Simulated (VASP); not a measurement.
Here is a VASP 6.6.1 calculation.

The input INCAR:

```
SYSTEM = Si
PREC = Accurate
ENCUT = 520
EDIFF = 1E-6
ISMEAR = 0
SIGMA = 0.15
LREAL = .FALSE.
LASPH = .TRUE.
NELM = 80
ALGO = Normal
ISIF = 2
LWAVE = .FALSE.
LCHARG = .FALSE.
GGA = PE
NBANDS = 26
```

The input KPOINTS:

```
Automatic mesh
0
G
  10 10 10
  0 0 0
```

The input POSCAR:

```
Si
1.0
   -3.2852431652      3.2852431652      3.4199381349
    3.2852431652     -3.2852431652      3.4199381349
    3.2852431652      3.2852431652     -3.4199381349
Si
8
Direct
    0.2028545115      0.2028545115      0.2028545115
    0.5000000000      0.0000000000      0.2971454885
    0.2971454885      0.5000000000      0.0000000000
    0.0000000000      0.2971454885      0.5000000000
    0.7971454885      0.7971454885      0.7971454885
    0.5000000000      0.0000000000      0.7028545115
    0.7028545115      0.5000000000      0.0000000000
    0.0000000000      0.7028545115      0.5000000000
```

Potentials or basis: VASP PAW PBE potentials, release 64 (Si).

Command:

```console
$ cat potpaw_PBE.64/Si/POTCAR > POTCAR
$ mpirun -np 1 vasp_std > vasp.out
```

**Question.** Predict the largest force.

**Answer.** 0.222 eV/Å.

**Question.** Estimate the band gap on the k mesh.

**Answer.** Zero (bands 16 and 17 overlap by 0.11 eV).

**Question.** What does it give for the pressure?

**Answer.** 0.0 GPa.

Forces on the atoms (eV/Å):
```
Si   0.080 -0.175  0.109
Si  -0.080  0.175  0.109
Si   0.080  0.175 -0.109
Si  -0.080 -0.175 -0.109
Si  -0.080  0.175 -0.109
Si   0.080 -0.175 -0.109
Si  -0.080 -0.175  0.109
Si   0.080  0.175  0.109
```

Caveat: the stress differs along the axes, from -4 to 2 GPa; semilocal functionals underestimate gaps, and a narrow one can read as zero.

Time and hardware: the PBE single point behind this (8 atoms in its input) needed 5.7 min on one MPI rank of Intel Xeon 6975P-C (Granite Rapids). The host was shared, so the time is rough.
